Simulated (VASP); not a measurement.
## SnTe: single point with LDA

SnTe:

```xyz
2
Lattice="0.0000 3.1509 3.1509 3.1509 0.0000 3.1509 3.1509 3.1509 0.0000" Properties=species:S:1:pos:R:3 pbc="T T T"
Sn    0.0000    0.0000    0.0000
Te    3.1509    3.1509    3.1509
```

```yaml
Program: VASP 6.6.1
Task: single point
Functional: LDA
Potentials_or_basis: VASP PAW LDA potentials, release 64 (Sn_d, Te)
Cutoff: 500 eV
k_mesh: 5 × 5 × 5
Occupations: gaussian, width 0.01 eV
Spin: no spin polarisation
```

- Pressure: -1.5 GPa

Levels at points of the mesh, in eV from the Fermi level:
| k point | band 7 | band 8 | band 9 | band 10 | band 11 | band 12 | band 13 | band 14 |
| --- | --- | --- | --- | --- | --- | --- | --- | --- |
| (0.00, 0.00, 0.00) | -4.48 | -1.81 | -1.81 | -1.81 | 3.60 | 3.60 | 3.60 | 5.09 |

Run time: 10 s on 1 thread of Intel Xeon 8259CL, on a shared host, peak memory 0.15 GiB.

Caveat: this odd mesh misses L, where the gap lies, so gap, dielectric constants and Born charges aren't listed; spin-orbit coupling is left out, which moves the levels of the heavy elements.
